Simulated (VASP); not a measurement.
Write the native input for VASP 6.6.1 that does the following.

```yaml
Task: single point
Functional: PBE
Dispersion: D3(BJ)
Potentials_or_basis: VASP PAW PBE potentials, release 64 (O_h, H_h, C_h)
Cutoff: 1000 eV
k_mesh: 1 × 1 × 1
Occupations: fermi-dirac, width 0.05 eV
Spin: no spin polarisation
Dipole_correction: no
Further_INCAR_settings: LREAL = Auto; ALGO = Normal; EDIFF = 1e-06; NBANDS = 36
```

The structure of H10CO5 lies in POSCAR:

```
H10CO5
1.0
    5.4614380000      0.0000000000      0.0000000000
    0.0000000000      5.4614380000      0.0000000000
    0.0000000000      0.0000000000      5.4614380000
O H C
5 10 1
Direct
    0.5727246194      0.5351704075      0.7040636550
    0.1072794381      0.3120057391      0.6499936464
    0.7921723180      0.9294255469      0.8414267451
    0.7289289011      0.4178752922      0.2354874302
    0.1186317596      0.7866060184      0.1721707726
    0.4168865416      0.5211081770      0.7883637972
    0.5348408240      0.4538365170      0.5527481956
   -0.0064451890      0.3288144990      0.5115502547
    0.0304315457      0.1481294853      0.7055101605
    0.7465982402      0.7694859852      0.7660253582
    0.8844557056      0.9004405067      0.9936943347
    0.8714554665      0.5074670810      0.1639494946
    0.7223189204      0.2463636866      0.1639861150
    0.3096437239      0.9666135549      0.4380165077
    0.4779144247      0.7439981924      0.2080038261
    0.3102662705      0.8285546774      0.2823432217
```

These files were run (other wordings do the same):

INCAR

```
PREC = Accurate
ENCUT = 1000
EDIFF = 1E-6
ISMEAR = -1
SIGMA = 0.05
LREAL = Auto
LASPH = True
NELM = 120
ALGO = Normal
ISIF = 2
LWAVE = False
LCHARG = True
GGA = PE
IVDW = 12
LELF = True
LVHAR = True
NBANDS = 36
GGA_COMPAT = False
```

KPOINTS

```
Automatic mesh
0
Gamma
  1 1 1
```

Potentials or basis: VASP PAW PBE potentials, release 64 (O_h, H_h, C_h).

The run is started by

```bash
$ cat potpaw_PBE.64/O_h/POTCAR potpaw_PBE.64/H_h/POTCAR potpaw_PBE.64/C_h/POTCAR > POTCAR
$ mpirun -np 1 vasp_gam > vasp.out
```

Results of the run:

```
Pressure                   : -1.5 GPa
Largest force              : 2.472 eV/Å
Dispersion energy per atom : -0.038 eV
```

Caveat: the k points lie up to 1.15 Å⁻¹ apart, too coarse for converged energies, forces and pressures.

It took 29 s on 1 thread of AMD EPYC 7R13 Processor (Zen 3), with other jobs on the host, peak memory 0.35 GiB.
